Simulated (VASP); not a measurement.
Here is a VASP 6.6.1 calculation.

Contents of INCAR:

```
PREC     = Accurate       # precision mode
ENCUT    = 520            # plane-wave cutoff, eV
EDIFF    = 1E-7           # SCF threshold, eV
ISMEAR   = -1             # smearing method
SIGMA    = 0.05           # smearing width, eV
LREAL    = F              # projectors in reciprocal space
LASPH    = T              # aspherical terms in the spheres
NELM     = 80             # most SCF steps
ALGO     = Fast           # electronic algorithm
ISIF     = 2              # what is computed and relaxed
LWAVE    = F              # write WAVECAR
LCHARG   = F              # write CHGCAR
GGA      = PE             # functional
NBANDS   = 20             # bands
```

Contents of KPOINTS:

```
regular mesh
0
Gamma
  10 10 8
```

File POSCAR:

```
Ga
1.0
    1.4500000000     -4.0650000000      0.0000000000
    1.4500000000      4.0650000000      0.0000000000
    0.0000000000      0.0000000000      3.1700000000
Ga
2
Direct
    0.1426510000      0.8836200000      0.7521610000
    0.8630400000      0.1461870000      0.2619770000
```

Potentials or basis: VASP PAW PBE potentials, release 64 (Ga_d).

Command:

```sh
$ cat potpaw_PBE.64/Ga_d/POTCAR > POTCAR
$ mpirun -np 1 vasp_std > vasp.out
```

Question: Estimate the pressure.

Answer: 1.6 GPa.

Question: Estimate the largest force.

Answer: 0.059 eV/Å.

Question: Predict the band gap on the k mesh.

Answer: Zero (bands 13 and 14 overlap by 9.11 eV).

Stress tensor (GPa, compression positive):
```
 0.31 -0.07 -0.01
-0.07  1.80  0.00
-0.01  0.00  2.59
```

Caveat: the cell differs from its parent crystal (atoms moved at random).

Run time: the PBE single point behind this (2 atoms in its input) took 3.4 min (wall time) on one MPI rank of Intel Xeon Platinum 8488C (Sapphire Rapids). The host was shared, so the time is rough.
